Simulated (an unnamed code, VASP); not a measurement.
# GaF: VASP beside the unnamed code

INCAR

```
SYSTEM = GaF
  ALGO = Normal
  EDIFF = 1E-7
  EDIFFG = -0.01
  ENCUT = 600
  GGA = PE
  IBRION = 2
  ISIF = 3
  ISMEAR = -1
  IVDW = 12
  LASPH = .TRUE.
  LCHARG = .FALSE.
  LREAL = .FALSE.
  LWAVE = .FALSE.
  NELM = 80
  NSW = 60
  PREC = Accurate
  SIGMA = 0.05
```

The input KPOINTS:

```
k-points
0
G
  8 8 8
  0 0 0
```

Contents of POSCAR:

```
GaF
1.0
    3.1659200000      0.0000000000      0.0000000000
    0.0000000000      3.1659200000      0.0000000000
    0.0000000000      0.0000000000      3.1659200000
Ga F
1 1
Direct
    0.0000000000      0.0000000000      0.0000000000
    0.5000000000      0.5000000000      0.5000000000
```

File input.yaml:

```yaml
crystal:
  lattice:
    - [3.16592, 0.0, 0.0]
    - [0.0, 3.16592, 0.0]
    - [0.0, 0.0, 3.16592]
  atoms:
    - { symbol: Ga, position: [0.0, 0.0, 0.0] }
    - { symbol: F, position: [0.5, 0.5, 0.5] }
hamiltonian:
  xc: pbe
  pseudopotentials: { kind: paw }
  dispersion: d3bj
kpoints:
  mp_grid: { grid: [8, 8, 8] }
scf:
  occupations: { method: fermi_dirac, width: 0.05 }
output:
  forces: true
  stress: true
  eigenvalues: true
  write_density: true
  write_potential: true
  elf: true
  volumetric_format: npy
relax:
  f_tol: 0.01
  max_steps: 40
  cell: { stress_tol: 0.05 }
```

Alike in both runs: task relaxation of cell and atoms; functional PBE; dispersion D3(BJ); k mesh 8 × 8 × 8; occupations fermi-dirac, width 0.05 eV; no spin polarisation.

|  | VASP | unnamed code |
| --- | --- | --- |
| version | VASP 6.6.1 | unnamed code |
| potentials or method | VASP PAW PBE potentials, release 64 (Ga_d, F) | unnamed-code PAW |
| plane-wave cutoff (eV) | 600 | 420 |
| valence electrons in the cell | 20 | 20 |

The unnamed code gave:

- gap on the k mesh at the Fermi level, each at its own relaxed structure (eV): 1.47
- relaxed volume (Å³/atom): 18.69
- relaxed cell length with the largest relative difference (Å): 3.344

**Question.** Which values does VASP return?

**Answer.** gap on the k mesh at the Fermi level, each at its own relaxed structure (eV): 0.66; relaxed volume (Å³/atom): 16.59; relaxed cell length with the largest relative difference (Å): 3.213.

One of these differences is far larger than is usual between the two programs; its cause wasn't traced.

Noted on the unnamed code's run: the volume moved by over 15 %; the plane-wave basis is chosen anew once the cell has moved, so the energies of steps on either side of that aren't comparable.

Run times:

|  | VASP | unnamed code |
| --- | --- | --- |
| wall time | not given | 5.9 s |
| run on | 1 core | 2 threads |
| processor | Intel Xeon 8259CL | Arm Neoverse V2 |
| launch command | `mpirun -np 1 vasp_std > vasp.out` | `dft run input.yaml --threads 2 --pin off --max-ram 5632MiB --backend cpu --events-out ev --progress --plain --runs-dir out` |

Each time is that of a single run on a shared host, so it is rough. The unnamed code's time covers its whole relaxation, of 10 steps. The unnamed code was a development build. These times show the scale of the cost.
